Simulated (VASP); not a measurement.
# Ir (P6_3/mmc) in VASP: single point with LDA

Aim: the single point of Ir with LDA.

All numbers are computed with VASP 6.6.1; they aren't measurements. Logs are shortened: lines on timing, memory, paths and dates and some standing lists are left out, and cuts for length are marked.

## (1) The cell of the first run

It takes space group P6_3/mmc (No. 194, hexagonal). The conventional cell has a = 2.768 Å, b = 2.768 Å, c = 4.240 Å, α = 90.00°, β = 90.00°, γ = 120.00°. Ir (site symmetry -6m2) has 12 Ir at 2.66 to 2.77 Å within 3.5 Å.

This isn't the form of Ir at room conditions, which is fcc.

## (2) Single point, LDA

The input, INCAR:

```
  PREC = Accurate
  ENCUT = 560
  EDIFF = 1E-6
  ISMEAR = 0
  SIGMA = 0.15
  LREAL = F
  LASPH = T
  NELM = 120
  ALGO = Normal
  ISIF = 2
  LWAVE = F
  LCHARG = F
  GGA = CA
  NBANDS = 24
  GGA_COMPAT = F
```

The input, KPOINTS:

```
regular mesh
0
Gamma
  18 18 10
```

The input, POSCAR:

```
Ir
1.0
    2.7684000000      0.0000000000      0.0000000000
   -1.3842000000      2.3975047278      0.0000000000
    0.0000000000      0.0000000000      4.2400000000
Ir
2
Direct
    0.6666666667      0.3333333333      0.7500000000
    0.3333333333      0.6666666667      0.2500000000
```

Potentials or basis: VASP PAW LDA potentials, release 64 (Ir_sv_GW).

Launch:

```bash
$ cat potpaw_LDA.64/Ir_sv_GW/POTCAR > POTCAR
$ mpirun -np 1 vasp_std > vasp.out
```

OUTCAR:

```text
PREC = Accurate
   ENCUT = 560
   EDIFF = 1E-6
   ISMEAR = 0
   LREAL = F
   LASPH = T
   NELM = 120
   ISIF = 2
   GGA = CA

 ion  position               nearest neighbor table
   1  0.667  0.333  0.750-   2 2.66   2 2.66   2 2.66   2 2.66   2 2.66   2 2.66
   2  0.333  0.667  0.250-   1 2.66   1 2.66   1 2.66   1 2.66   1 2.66   1 2.66

  LATTYP: Found a hexagonal cell.
 ALAT       =     2.7684000000
 C/A-ratio  =     1.5315705823

  Lattice vectors:

 A1 = (   2.7684000000,   0.0000000000,   0.0000000000)
 A2 = (  -1.3842000000,   2.3975047278,   0.0000000000)
 A3 = (   0.0000000000,   0.0000000000,   4.2400000000)

Analysis of symmetry for initial positions (statically):
=====================================================================
 Subroutine PRICEL returns:
 Original cell was already a primitive cell.

 Routine SETGRP: Setting up the symmetry group for a
 hexagonal supercell.

 Subroutine GETGRP returns: Found 24 space group operations
 (whereof 12 operations were pure point group operations)
 out of a pool of 24 trial point group operations.

The static configuration has the point symmetry D_3d.
 The point group associated with its full space group is D_6h.

Analysis of symmetry for dynamics (positions and initial velocities):
=====================================================================
 Subroutine PRICEL returns:
 Original cell was already a primitive cell.

 Routine SETGRP: Setting up the symmetry group for a
 hexagonal supercell.

 Subroutine GETGRP returns: Found 24 space group operations
 (whereof 12 operations were pure point group operations)
 out of a pool of 24 trial point group operations.

The dynamic configuration has the point symmetry D_3d.
 The point group associated with its full space group is D_6h.

 Subroutine INISYM returns: Found 24 space group operations
 (whereof 12 operations are pure point group operations),
 and found     1 'primitive' translations

----------------------------------------------------------------------------------------

                                     Primitive cell

  volume of cell :      28.1419

  direct lattice vectors                    reciprocal lattice vectors
     2.768400000  0.000000000  0.000000000     0.361219477  0.208550162  0.000000000
    -1.384200000  2.397504728  0.000000000     0.000000000  0.417100325  0.000000000
     0.000000000  0.000000000  4.240000000     0.000000000  0.000000000  0.235849057

  length of vectors
     2.768400000  2.768400000  4.240000000     0.417100325  0.417100325  0.235849057

  position of ions in fractional coordinates (direct lattice)
     0.666666667  0.333333333  0.750000000
     0.333333333  0.666666667  0.250000000

  ion indices of the primitive-cell ions
   primitive index   ion index
                 1           1
                 2           2

----------------------------------------------------------------------------------------

 KPOINTS: regular mesh

Automatic generation of k-mesh.
 Grid dimensions read from file:
 generate k-points for:   18   18   10

 Generating k-lattice:

  Cartesian coordinates                     Fractional coordinates (reciprocal lattice)
     0.020067749  0.011586120  0.000000000     0.055555556  0.000000000  0.000000000
     0.000000000  0.023172240  0.000000000     0.000000000  0.055555556  0.000000000
     0.000000000  0.000000000  0.023584906     0.000000000  0.000000000  0.100000000

  Length of vectors
     0.023172240  0.023172240  0.023584906

  Shift w.r.t. Gamma in fractional coordinates (k-lattice)
     0.000000000  0.000000000  0.000000000

 Subroutine IBZKPT returns following result:
 ===========================================

 Found    222 irreducible k-points:

 Following reciprocal coordinates:
            Coordinates               Weight
  0.000000  0.000000  0.000000      1.000000
  0.055556  0.000000  0.000000      6.000000
  0.111111  0.000000  0.000000      6.000000
  0.166667  0.000000  0.000000      6.000000
  0.222222  0.000000  0.000000      6.000000
  0.277778  0.000000  0.000000      6.000000
[... 16 lines left out ...]
  0.333333  0.111111  0.000000     12.000000
  0.388889  0.111111  0.000000     12.000000
 [... further k-points ...]
   k-points           NKPTS =    222   k-points in BZ     NKDIM =    222   number of bands    NBANDS=     24
   number of dos      NEDOS =    301   number of ions     NIONS =      2
   total plane-waves  NPLWV =  20736
   dimension x,y,z NGX =    24 NGY =   24 NGZ =   36
   dimension x,y,z NGXF=    48 NGYF=   48 NGZF=   72
   ions per type =               2
   NGX,Y,Z   is equivalent  to a cutoff of  14.41, 14.41, 14.12 a.u.
   NGXF,Y,Z  is equivalent  to a cutoff of  28.82, 28.82, 28.23 a.u.
 SYSTEM =  unknown system
   PREC   = accura    normal or accurate (medium, high low for compatibility)
   ISTART =      0    job   : 0-new  1-cont  2-samecut
   ICHARG =      2    charge: 1-file 2-atom 10-const
   ISPIN  =      1    spin polarized calculation?
   LNONCOLLINEAR =      F non collinear calculations
   LSORBIT =      F    spin-orbit coupling
   LASPH  =      T    aspherical Exc in radial PAW
   ENCUT  =  560.0 eV  41.16 Ry    6.42 a.u.   5.34  5.34  8.18*2*pi/ulx,y,z
   NELM   =    120;   NELMIN=  2; NELMDL= -5     # of ELM steps
   EDIFF  = 0.1E-05   stopping-criterion for ELM
   LREAL  =      F    real-space projection
   EDIFFG = 0.1E-04   stopping-criterion for IOM
   NSW    =      0    number of steps for IOM
   IBRION =     -1    ionic relax: 0-MD 1-quasi-New 2-CG
   NFREE  =      0    steps in history (QN), initial steepest desc. (CG)
   ISIF   =      2    stress and relaxation
   ISYM   =      2    0-nonsym 1-usesym 2-fastsym
   POTIM  = 0.5000    time-step for ionic-motion
   TEBEG  =    0.0;   TEEND  =   0.0 temperature during run
   PSTRESS=    0.0 pullay stress
   NELECT =      34.0000    total number of electrons
   NUPDOWN=      -1.0000    fix difference up-down
   EMIN   =  10.00;   EMAX   =-10.00  energy-range for DOS
   EFERMI =   0.00;   METHOD = LEGACY
   ISMEAR =     0;   SIGMA  =   0.15  broadening in eV -4-tet -1-fermi 0-gaus
   EFERMI_NEDOS =   21; number of points for ismear=-14 and -15
   IALGO  =     38    algorithm
   IMIX   =      4    mixing-type and parameters
     AMIX     =   0.40;   BMIX     =  1.00
     AMIX_MAG =   1.60;   BMIX_MAG =  1.00
  volume/ion in A,a.u.               =      14.07        94.96
  Fermi-wavevector in a.u.,A,eV,Ry     =   1.743612  3.294948 41.364179  3.040181
  Thomas-Fermi vector in A             =   2.815651
   LORBIT       =      0    0 simple, 1 ext, 2 COOP (PROOUT), +10 PAW based schemes
   GGA     = CA    functional components
   LHFCALC =     F    Hartree Fock is set to
   AEXX    =    0.0000 exact exchange contribution
   IVDW    =     0    specifies the selected vdW correction
   LEPSILON=     F    determine dielectric tensor
   LRPA    =     F    only Hartree local field effects (RPA)
 non-spin polarized calculation
 Gauss-broadening in eV      SIGMA  =   0.15
  energy-cutoff  :      560.00
  volume of cell :       28.14
 maximum number of plane-waves:       875
 NGX is ok and might be reduce to    24

 number of electron      34.0000000 magnetization

 Free energy of the ion-electron system (eV)
  ---------------------------------------------------
  ext. energy  EPLUGINS =         0.00000000
  ---------------------------------------------------
  free energy    TOTEN  =       -21.59108995 eV

  energy without entropy =      -21.55956126  energy(sigma->0) =      -21.57532560

 E-fermi :  12.9451     XC(G=0): -14.8130

 val. band max:       12.9438953574   @ k =   0.3889  -0.0000   0.1000
 cond. band min:      12.9534842200   @ k =   0.1667   0.0000   0.5000
 fundamental gap:      0.0095888626
 Fermi energy:        12.9451042955

 k-point     1 :       0.0000    0.0000    0.0000
  band No.  band energies     occupation
      1     -79.7690      2.00000
      2     -79.6787      2.00000
      3     -37.3541      2.00000
      4     -36.5971      2.00000
      5     -36.5971      2.00000
      6     -36.4331      2.00000
[... 16 lines left out ...]
     23      29.3206      0.00000
     24      30.0731      0.00000

 k-point     2 :       0.0556    0.0000    0.0000
  band No.  band energies     occupation
      1     -79.7672      2.00000
      2     -79.6777      2.00000
      3     -37.3461      2.00000
      4     -36.6113      2.00000
      5     -36.6020      2.00000
      6     -36.4488      2.00000
[... 16 lines left out ...]
     23      29.4519      0.00000
     24      30.2488      0.00000

 k-point     3 :       0.1111    0.0000    0.0000
  band No.  band energies     occupation
      1     -79.7626      2.00000
      2     -79.6766      2.00000
      3     -37.3223      2.00000
      4     -36.6543      2.00000
      5     -36.6177      2.00000
      6     -36.4951      2.00000
[... 16 lines left out ...]
     23      29.7903      0.00000
     24      30.6331      0.00000

 k-point     4 :       0.1667    0.0000    0.0000
  band No.  band energies     occupation
      1     -79.7550      2.00000
      2     -79.6747      2.00000
      3     -37.2837      2.00000
      4     -36.7199      2.00000
      5     -36.6412      2.00000
      6     -36.5642      2.00000
[... 16 lines left out ...]
     23      29.8839      0.00000
     24      30.0418      0.00000

 k-point     5 :       0.2222    0.0000    0.0000
  band No.  band energies     occupation
      1     -79.7454      2.00000
      2     -79.6731      2.00000
      3     -37.2330      2.00000
      4     -36.8010      2.00000
      5     -36.6693      2.00000
      6     -36.6475      2.00000
[... 451 lines left out ...]
 k-point    22 :       0.2778    0.1111    0.0000
  band No.  band energies     occupation
      1     -79.7210      2.00000
      2     -79.6717      2.00000
      3     -37.0902      2.00000
      4     -36.9594      2.00000
      5     -36.8494      2.00000
      6     -36.7190      2.00000
[... 16 lines left out ...]
     23      24.4323      0.00000
     24      27.6376      0.00000

 k-point    23 :       0.3333    0.1111    0.0000
  band No.  band energies     occupation
      1     -79.7115      2.00000
      2     -79.6728      2.00000
      3     -37.0283      2.00000
      4     -37.0229      2.00000
      5     -36.8862      2.00000
      6     -36.7585      2.00000
[... 16 lines left out ...]
     23      23.2066      0.00000
     24      27.1364      0.00000

 k-point    24 :       0.3889    0.1111    0.0000
  band No.  band energies     occupation
      1     -79.7042      2.00000
      2     -79.6744      2.00000
      3     -37.0644      2.00000
      4     -36.9778      2.00000
      5     -36.9095      2.00000
      6     -36.7843      2.00000
[... 16 lines left out ...]
     23      24.1265      0.00000
     24      26.1934      0.00000

 [... further k-points ...]

------------------------ aborting loop because EDIFF is reached ----------------------------------------

  FORCE on cell =-STRESS in cart. coord.  units (eV):
  Direction    XX          YY          ZZ          XY          YZ          ZX
  --------------------------------------------------------------------------------------
  -------------------------------------------------------------------------------------
  Total       -1.8207165     -1.8207165      1.9585313      0.0000000     -0.0000000      0.0000000
  in kB     -103.6570241   -103.6570241    111.5030993      0.0000000     -0.0000000      0.0000000
  external PRESSURE =     -31.9369829 kB  Pullay stress =       0.0000000 kB

 VOLUME and BASIS-vectors are now :
 -----------------------------------------------------------------------------
  energy-cutoff  :      560.00
  volume of cell :       28.14
      direct lattice vectors                 reciprocal lattice vectors
     2.768400000  0.000000000  0.000000000     0.361219477  0.208550162  0.000000000
    -1.384200000  2.397504728  0.000000000     0.000000000  0.417100325  0.000000000
     0.000000000  0.000000000  4.240000000     0.000000000  0.000000000  0.235849057

 POSITION                                       TOTAL-FORCE (eV/Angst)
 -----------------------------------------------------------------------------------
      1.38420      0.79917      3.18000         0.000000      0.000000      0.000000
     -0.00000      1.59834      1.06000        -0.000000      0.000000      0.000000
 -----------------------------------------------------------------------------------
    total drift:                               -0.000000      0.000000     -0.000000

  FREE ENERGIE OF THE ION-ELECTRON SYSTEM (eV)
  ---------------------------------------------------
  free  energy   TOTEN  =       -21.5910899464 eV

  energy  without entropy=      -21.5595612633  energy(sigma->0) =      -21.57532560
```

It took 5.2 min on 1 thread of AMD EPYC, shared host; peak memory 0.22 GiB.

What came out:

- Free energy: -21.5911 eV
- Pressure: -3.2 GPa
- Band gap on the k mesh: zero (bands 17 and 18 overlap by 3.29 eV)

Caveat: the stress differs along the axes, from -10 to 11 GPa; spin-orbit coupling is left out, which moves the levels of the heavy elements.
